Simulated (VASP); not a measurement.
Here is a VASP 6.6.1 calculation.

INCAR

```
SYSTEM = AlN
PREC     = Accurate       ! precision mode
ENCUT    = 600            ! plane-wave cutoff, eV
EDIFF    = 1E-6           ! SCF threshold, eV
ISMEAR   = 0              ! smearing method
SIGMA    = 0.02           ! smearing width, eV
LREAL    = .False.        ! projectors in reciprocal space
LASPH    = .True.         ! aspherical terms in the spheres
NELM     = 120            ! most SCF steps
ALGO     = Normal         ! electronic algorithm
ISIF     = 2              ! what is computed and relaxed
LWAVE    = .False.        ! write WAVECAR
LCHARG   = .False.        ! write CHGCAR
GGA      = PS             ! functional
NBANDS   = 11             ! bands
GGA_COMPAT= .False.
```

Contents of KPOINTS:

```
regular mesh
0
Gamma
  14 14 14
  0 0 0
```

File POSCAR:

```
AlN
1.0
    0.0000000000      2.1886938987      2.1886938987
    2.1886938987      0.0000000000      2.1886938987
    2.1886938987      2.1886938987      0.0000000000
Al N
1 1
Direct
    0.0000000000      0.0000000000      0.0000000000
    0.2500000000      0.2500000000      0.2500000000
```

Potentials or basis: VASP PAW PBE potentials, release 64 (Al, N).

Run with:

```sh
$ cat potpaw_PBE.64/Al/POTCAR potpaw_PBE.64/N/POTCAR > POTCAR
$ mpirun -np 1 vasp_std > vasp.out
```

**Question.** Estimate the band gap on the k mesh.

**Answer.** 3.18 eV (least direct gap 4.08 eV).

**Question.** Predict the pressure.

**Answer.** -0.1 GPa.

Caveat: the PAW data sets were made with another functional, which shifts forces and pressure a little. A k mesh can miss the band edges.

Timing: the PBEsol single point behind this (2 atoms in its input) took 22 s on one MPI rank of AMD EPYC 7R13 (Zen 3). The host was shared, so the time is rough.
